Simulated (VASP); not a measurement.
# In (Pm-3m) in VASP: notebook

Runs on In. Level: PBE. Tasks: single point, relaxation of cell and atoms.

Everything below comes from runs of VASP 6.6.1. Logs are shortened: lines on timing, memory, paths and dates and some standing lists are left out, and cuts for length are marked.

### Step 1. The cell of the first run

It takes space group Pm-3m (No. 221, cubic). The conventional cell has a = 3.098 Å, b = 3.098 Å, c = 3.098 Å, α = 90.00°, β = 90.00°, γ = 90.00°. Within 4.1 Å of In (site symmetry m-3m) lie 6 In at 3.10 Å.

This isn't the form of In at room conditions, which is tetragonal.

### Step 2. Single point, PBE

INCAR

```
SYSTEM = In
  ALGO = Normal
  EDIFF = 1E-7
  ENCUT = 520
  GGA = PE
  ISIF = 2
  ISMEAR = -1
  LASPH = .True.
  LCHARG = .False.
  LREAL = .False.
  LWAVE = .False.
  NBANDS = 12
  NELM = 100
  PREC = Accurate
  SIGMA = 0.05
```

KPOINTS

```
k-points
0
Gamma
  13 13 13
  0 0 0
```

POSCAR

```
In
1.0
    3.0983401204      0.0000000000      0.0000000000
    0.0000000000      3.0983401204      0.0000000000
    0.0000000000      0.0000000000      3.0983401204
In
1
Direct
    0.0000000000      0.0000000000      0.0000000000
```

Potentials or basis: VASP PAW PBE potentials, release 64 (In_d).

Run with:

```sh
> cat potpaw_PBE.64/In_d/POTCAR > POTCAR
> mpirun -np 1 vasp_std > vasp.out
```

OUTCAR:

```text
SYSTEM = In
   EDIFF = 1E-7
   ENCUT = 520
   GGA = PE
   ISIF = 2
   ISMEAR = -1
   LASPH = .True.
   LREAL = .False.
   NELM = 100
   PREC = Accurate

 ion  position               nearest neighbor table
   1  0.000  0.000  0.000-

  LATTYP: Found a simple cubic cell.
 ALAT       =     3.0983401204

  Lattice vectors:

 A1 = (   3.0983401204,   0.0000000000,   0.0000000000)
 A2 = (   0.0000000000,   3.0983401204,   0.0000000000)
 A3 = (   0.0000000000,   0.0000000000,   3.0983401204)

Analysis of symmetry for initial positions (statically):
=====================================================================
 Subroutine PRICEL returns:
 Original cell was already a primitive cell.

 Routine SETGRP: Setting up the symmetry group for a
 simple cubic supercell.

 Subroutine GETGRP returns: Found 48 space group operations
 (whereof 48 operations were pure point group operations)
 out of a pool of 48 trial point group operations.

The static configuration has the point symmetry O_h .

Analysis of symmetry for dynamics (positions and initial velocities):
=====================================================================
 Subroutine PRICEL returns:
 Original cell was already a primitive cell.

 Routine SETGRP: Setting up the symmetry group for a
 simple cubic supercell.

 Subroutine GETGRP returns: Found 48 space group operations
 (whereof 48 operations were pure point group operations)
 out of a pool of 48 trial point group operations.

The dynamic configuration has the point symmetry O_h .

 Subroutine INISYM returns: Found 48 space group operations
 (whereof 48 operations are pure point group operations),
 and found     1 'primitive' translations

----------------------------------------------------------------------------------------

                                     Primitive cell

  volume of cell :      29.7432

  direct lattice vectors                    reciprocal lattice vectors
     3.098340120  0.000000000  0.000000000     0.322753462  0.000000000  0.000000000
     0.000000000  3.098340120  0.000000000     0.000000000  0.322753462  0.000000000
     0.000000000  0.000000000  3.098340120     0.000000000  0.000000000  0.322753462

  length of vectors
     3.098340120  3.098340120  3.098340120     0.322753462  0.322753462  0.322753462

  position of ions in fractional coordinates (direct lattice)
     0.000000000  0.000000000  0.000000000
[... 81 lines left out ...]
   NFREE  =      0    steps in history (QN), initial steepest desc. (CG)
   ISIF   =      2    stress and relaxation
   ISYM   =      2    0-nonsym 1-usesym 2-fastsym
   POTIM  = 0.5000    time-step for ionic-motion
   TEBEG  =    0.0;   TEEND  =   0.0 temperature during run
   PSTRESS=    0.0 pullay stress
   NELECT =      13.0000    total number of electrons
   NUPDOWN=      -1.0000    fix difference up-down
   EMIN   =  10.00;   EMAX   =-10.00  energy-range for DOS
   EFERMI =   0.00;   METHOD = LEGACY
   ISMEAR =    -1;   SIGMA  =   0.05  broadening in eV -4-tet -1-fermi 0-gaus
   EFERMI_NEDOS =   21; number of points for ismear=-14 and -15
   IALGO  =     38    algorithm
   IMIX   =      4    mixing-type and parameters
     AMIX     =   0.40;   BMIX     =  1.00
     AMIX_MAG =   1.60;   BMIX_MAG =  1.00
  volume/ion in A,a.u.               =      29.74       200.72
  Fermi-wavevector in a.u.,A,eV,Ry     =   1.242396  2.347789 21.001257  1.543549
  Thomas-Fermi vector in A             =   2.376753
   LORBIT       =      0    0 simple, 1 ext, 2 COOP (PROOUT), +10 PAW based schemes
   GGA     = PE    functional components
   LHFCALC =     F    Hartree Fock is set to
   AEXX    =    0.0000 exact exchange contribution
   IVDW    =     0    specifies the selected vdW correction
   LEPSILON=     F    determine dielectric tensor
   LRPA    =     F    only Hartree local field effects (RPA)
 non-spin polarized calculation
  energy-cutoff  :      520.00
  volume of cell :       29.74
 maximum number of plane-waves:       813
 NGX is ok and might be reduce to    24

 number of electron      12.9999986 magnetization

 Free energy of the ion-electron system (eV)
  ---------------------------------------------------
  ext. energy  EPLUGINS =         0.00000000
  ---------------------------------------------------
  free energy    TOTEN  =        -2.45959814 eV

  energy without entropy =       -2.45185402  energy(sigma->0) =       -2.45572608

 E-fermi :   6.0115     XC(G=0):  -9.5762

 val. band max:        5.9844152535   @ k =   0.4615   0.3846   0.2308
 cond. band min:       6.0116050662   @ k =   0.3846   0.3846   0.0000
 fundamental gap:      0.0271898127
 Fermi energy:         6.0115231266

 k-point     1 :       0.0000    0.0000    0.0000
  band No.  band energies     occupation
      1      -8.8919      2.00000
      2      -8.8919      2.00000
      3      -8.2557      2.00000
      4      -8.2557      2.00000
      5      -8.2557      2.00000
      6      -2.7676      2.00000
      7      13.0604      0.00000
      8      13.0604      0.00000
      9      13.0604      0.00000
     10      16.2015      0.00000
     11      16.2015      0.00000
     12      17.2144      0.00000
[... 331 lines left out ...]
 k-point    24 :       0.3846    0.3077    0.0000
  band No.  band energies     occupation
      1      -8.6960      2.00000
      2      -8.5846      2.00000
      3      -8.3931      2.00000
      4      -8.3562      2.00000
      5      -8.2763      2.00000
      6       1.1376      2.00000
      7       5.6867      1.99699
      8       8.2605      0.00000
      9      13.1169      0.00000
     10      17.0781      0.00000
     11      19.1145      0.00000
     12      21.6397      0.00000

 [... further k-points ...]

------------------------ aborting loop because EDIFF is reached ----------------------------------------

  FORCE on cell =-STRESS in cart. coord.  units (eV):
  Direction    XX          YY          ZZ          XY          YZ          ZX
  --------------------------------------------------------------------------------------
  -------------------------------------------------------------------------------------
  Total       -0.0275624     -0.0275624     -0.0275624     -0.0000000      0.0000000     -0.0000000
  in kB       -1.4847071     -1.4847071     -1.4847071     -0.0000000      0.0000000     -0.0000000
  external PRESSURE =      -1.4847071 kB  Pullay stress =       0.0000000 kB

 VOLUME and BASIS-vectors are now :
 -----------------------------------------------------------------------------
  energy-cutoff  :      520.00
  volume of cell :       29.74
      direct lattice vectors                 reciprocal lattice vectors
     3.098340120  0.000000000  0.000000000     0.322753462  0.000000000  0.000000000
     0.000000000  3.098340120  0.000000000     0.000000000  0.322753462  0.000000000
     0.000000000  0.000000000  3.098340120     0.000000000  0.000000000  0.322753462

 POSITION                                       TOTAL-FORCE (eV/Angst)
 -----------------------------------------------------------------------------------
      0.00000      0.00000      0.00000         0.000000      0.000000      0.000000
 -----------------------------------------------------------------------------------
    total drift:                                0.000000     -0.000000     -0.000000

  FREE ENERGIE OF THE ION-ELECTRON SYSTEM (eV)
  ---------------------------------------------------
  free  energy   TOTEN  =        -2.4595981390 eV

  energy  without entropy=       -2.4518540237  energy(sigma->0) =       -2.45572608
```

OSZICAR:

```text
N       E                     dE             d eps       ncg     rms          rms(c)
DAV:   1     0.788769571429E+02    0.78877E+02   -0.62011E+03  2056   0.130E+03
DAV:   2     0.169605365260E+01   -0.77181E+02   -0.75246E+02  2100   0.289E+02
DAV:   3    -0.237537932280E+01   -0.40714E+01   -0.40559E+01  2408   0.657E+01
DAV:   4    -0.247635252946E+01   -0.10097E+00   -0.10094E+00  2596   0.106E+01
DAV:   5    -0.248073671724E+01   -0.43842E-02   -0.43840E-02  2748   0.186E+00    0.220E+00
DAV:   6    -0.246181957672E+01    0.18917E-01   -0.36991E-02  2496   0.376E+00    0.108E+00
DAV:   7    -0.245954376769E+01    0.22758E-02   -0.11130E-02  2656   0.188E+00    0.246E-01
DAV:   8    -0.245958184074E+01   -0.38073E-04   -0.95157E-04  2388   0.465E-01    0.277E-02
DAV:   9    -0.245959579798E+01   -0.13957E-04   -0.24635E-05  2644   0.591E-02    0.188E-02
DAV:  10    -0.245959789593E+01   -0.20979E-05   -0.34987E-06  2296   0.189E-02    0.446E-03
DAV:  11    -0.245959830022E+01   -0.40430E-06   -0.12937E-07  1936   0.466E-03    0.132E-03
DAV:  12    -0.245959814510E+01    0.15512E-06   -0.35978E-08  1424   0.282E-03    0.503E-04
DAV:  13    -0.245959813899E+01    0.61091E-08   -0.68193E-09  1132   0.916E-04
   1 F= -.24595981E+01 E0= -.24557261E+01  d E =-.774412E-02
```

stdout:

```text
POSCAR found type information on POSCAR In
 POSCAR found :  1 types and       1 ions
 scaLAPACK will be used
 LDA part: xc-table for (Slater+PW92), standard interpolation
 POSCAR, INCAR and KPOINTS ok, starting setup
 FFT: planning ... GRIDC
 FFT: planning ... GRID_SOFT
 FFT: planning ... GRID
 WAVECAR not read
 entering main loop
```

Run time: 8.5 s. Hardware: 1 thread of AMD EPYC 9R45 (Zen 5), shared host; peak memory 0.12 GiB.

Results:

```yaml
Free_energy: -2.4596 eV
Pressure: -0.1 GPa
Band_gap_on_the_k_mesh: zero (an odd number of electrons rules out a gap without spin polarisation)
```

Caveat: spin-orbit coupling is left out, which moves the levels of the heavy elements.

### Step 3. Relaxation of cell and atoms, PBE

This run uses another cell than the first one, of 29.64 Å³/atom.

INCAR

```
SYSTEM = In
PREC = Accurate ; ENCUT = 600
EDIFF = 1E-6 ; ISMEAR = -1
SIGMA = 0.05 ; LREAL = .False.
LASPH = .True. ; NELM = 100
ALGO = Normal ; ISIF = 3
LWAVE = .False. ; LCHARG = .False.
GGA = PE ; IBRION = 2
NSW = 45 ; EDIFFG = -0.005
```

KPOINTS

```
regular mesh
0
Gamma
  13 13 13
  0 0 0
```

POSCAR

```
In
1.0
    3.0946248357      0.0000000000      0.0000000000
    0.0000000000      3.0946248357      0.0000000000
    0.0000000000      0.0000000000      3.0946248357
In
1
Direct
    0.0000000000      0.0000000000      0.0000000000
```

Potentials or basis: VASP PAW PBE potentials, release 64 (In_d).

Run with:

```sh
> cat potpaw_PBE.64/In_d/POTCAR > POTCAR
> mpirun -np 1 vasp_std > vasp.out
```

Run time: 9.9 s. Hardware: 1 thread of AMD EPYC 9R45 (Zen 5), shared host; peak memory 0.14 GiB.

The run converged. Its results:

```yaml
Free_energy: -2.4596 eV
Pressure_after_relaxing: 0.0 GPa
Band_gap_on_the_k_mesh: zero (an odd number of electrons rules out a gap without spin polarisation)
```

Final structure:
```
In
1.0
     3.09462    0.00000    0.00000
     0.00000    3.09462    0.00000
     0.00000    0.00000    3.09462
In
1
Direct
  0.00000 0.00000 0.00000
```

Levels at points of the mesh, in eV from the Fermi level:
```csv
k point,band 2,band 3,band 4,band 5,band 6,band 7,band 8,band 9,band 10
"(0.00, 0.00, 0.00)",-14.91,-14.27,-14.27,-14.27,-8.80,7.07,7.07,7.07,10.21
```

Caveat: spin-orbit coupling is left out, which moves the levels of the heavy elements.

The gap in the log of VASP goes by the Fermi energy; the results here count the filled bands.